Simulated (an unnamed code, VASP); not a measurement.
One calculation of Co, two programs

```
Co
1.0
     2.47056    0.00000    0.00000
    -1.23528    2.13957    0.00000
     0.00000    0.00000    8.08823
Co
4
Cartesian
  1.2353 0.7132 6.0662
  0.0000 0.0000 4.0441
  0.0000 1.4264 2.0221
  0.0000 0.0000 0.0000
```

Alike in both runs: task relaxation of cell and atoms; functional BLYP; k mesh 12 × 12 × 4; occupations fermi-dirac, width 0.05 eV; collinear spin.

```csv
,VASP,unnamed code
version,VASP 6.6.1,unnamed code
potentials or method,"VASP PAW PBE potentials, release 64 (Co)",unnamed-code PAW
plane-wave cutoff (eV),600,420
valence electrons in the cell,36,68
```

|  | VASP | unnamed code | unnamed code less VASP |
| --- | --- | --- | --- |
| net moment per atom (μB) | 1.66 | 1.67 | +0.014 |
| size of the moment on the site where the two differ most (μB) | 1.69 | 1.75 | +0.060 |
| relaxed volume (Å³/atom) | 11.38 | 11.40 | +0.026 |
| relaxed length of the cell vector where the two differ most in proportion (Å) | 8.183 | 8.191 | +0.0078 |

VASP's potentials were made for PBE, not for BLYP. Site moments also hang on the region over which each program counts them. VASP's potentials hold 36 valence electrons a cell and the unnamed code's 68, so a difference there can come from the potentials and not from the codes.

Noted on the unnamed code's run: the plane-wave basis is chosen anew once the cell has moved, so the energies of steps on either side of that aren't comparable.

Run times:

- unnamed code: 68 s of wall time on 2 threads of an Intel Xeon 6975P-C (Granite Rapids), started by `dft run input.yaml --threads 2 --pin off --max-ram 5632MiB --backend cpu --events-out ev --progress --plain --runs-dir out`.

Each run was timed once on a shared host, so it is rough. The unnamed code's time covers its whole relaxation, of 8 steps. The unnamed code was a development build. These times show the scale of the cost.
